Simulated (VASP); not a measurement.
Input of a VASP 6.6.1 run:

File INCAR:

```
SYSTEM = CaF2
  ALGO = Normal
  EDIFF = 1E-6
  ENCUT = 600
  GGA = PE
  GGA_COMPAT = .False.
  ISIF = 2
  ISMEAR = 0
  IVDW = 12
  LASPH = .True.
  LCHARG = .False.
  LREAL = .False.
  LWAVE = .False.
  NBANDS = 19
  NELM = 120
  PREC = Accurate
  SIGMA = 0.05
```

File KPOINTS:

```
k-points
0
Gamma
  8 8 8
  0 0 0
```

The input POSCAR:

```
CaF2
1.0
    0.0000000000      2.7165300716      2.7165300716
    2.7165300716      0.0000000000      2.7165300716
    2.7165300716      2.7165300716      0.0000000000
Ca F
1 2
Direct
    0.0000000000      0.0000000000      0.0000000000
    0.2500000000      0.2500000000      0.2500000000
    0.7500000000      0.7500000000      0.7500000000
```

Potentials or basis: VASP PAW PBE potentials, release 64 (Ca_sv, F).

Run with:

```sh
$ cat potpaw_PBE.64/Ca_sv/POTCAR potpaw_PBE.64/F/POTCAR > POTCAR
$ mpirun -np 1 vasp_std > vasp.out
```

Question: Estimate the band gap on the k mesh.

Answer: 7.38 eV (least direct gap 7.63 eV).

Question: Estimate the pressure.

Answer: 2.0 GPa.

A k mesh can miss the band edges.

Time and hardware: the PBE+D3(BJ) single point behind this (3 atoms in its input) took 12 s (wall time) on one MPI rank of Intel Xeon Platinum 8488C (Sapphire Rapids). The host was shared with other jobs.
